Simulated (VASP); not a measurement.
Runs of VASP 6.6.1 on Al. The structure is cubic, space group Im-3m (No. 229). Conventional cell: a = 3.182 Å, b = 3.182 Å, c = 3.182 Å, α = 90.00°, β = 90.00°, γ = 90.00°. Within 3.6 Å of Al (site symmetry m-3m) lie 14 Al at 2.76 to 3.18 Å. This isn't the form of Al at room conditions, which is fcc.

```tsv
smearing	gap on the mesh (eV)	pressure (GPa)
fermi-dirac 0.3 eV	none	0.5
fermi-dirac 0.1 eV	none	(a)
fermi-dirac 0.2 eV	none	0.2
fermi-dirac 0.5 eV	none	1.2
```

Alike in all rows: task single point; level r2SCAN; potentials or basis VASP PAW PBE potentials, release 64 (Al); no spin polarisation; cell as given; k mesh 13 × 13 × 13; cutoff (eV) 550.

Question: Fill in the values left out.

Answer: (a) 0.1.

Caveats: the PAW data sets were made with another functional, which shifts forces and pressure a little; so wide a smearing shifts energies and pressures (at least some runs).

A gap of «none» marks levels without a gap at the run's occupations.

Timing: 4 timed runs behind this (r2SCAN single point) needed 36 to 49 s of wall time each, on one MPI rank of Intel Xeon Platinum 8259CL (Skylake/Cascade Lake). Launch command: `mpirun -np 1 vasp_std > vasp.out`. The hosts were shared with other jobs, which can slow a run.
